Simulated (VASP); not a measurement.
Hf: single point with PBEsol

Crystal: Hf.

```
Hf
1.0
     0.00000    2.20881    2.20881
     2.20881    0.00000    2.20881
     2.20881    2.20881    0.00000
Hf
1
Direct
  0.00000 0.00000 0.00000
```

This isn't the form of Hf at room conditions, which is hcp.

| Property | Result |
| --- | --- |
| Program | VASP 6.6.1 |
| Task | single point |
| Functional | PBEsol |
| Potentials or basis | VASP PAW PBE potentials, release 64 (Hf_pv) |
| Cutoff | 500 eV |
| k mesh | 16 × 16 × 16 |
| Occupations | gaussian, width 0.1 eV |
| Spin | no spin polarisation |

- Pressure: -0.4 GPa
- Band gap on the k mesh: zero (bands 5 and 6 overlap by 1.80 eV)

Levels at points of the mesh, in eV from the Fermi level:
```tsv
k point	band 3	band 4	band 5	band 6	band 7	band 8
(0.00, 0.00, 0.00)	-29.83	-7.34	1.40	1.40	1.40	4.32
(0.50, 0.00, 0.00)	-29.95	-3.75	0.73	1.16	1.16	6.57
(0.50, 0.50, 0.00)	-30.16	-3.42	-2.27	2.75	6.57	7.24
```

It took 21 s on 1 thread of Intel(R) Xeon(R) Platinum 8259CL CPU @ 2.50GHz (Skylake/Cascade Lake) (shared host), peak memory 0.16 GiB.

Caveat: the PAW data sets were made with another functional, which shifts forces and pressure a little; spin-orbit coupling is left out, which moves the levels of the heavy elements.
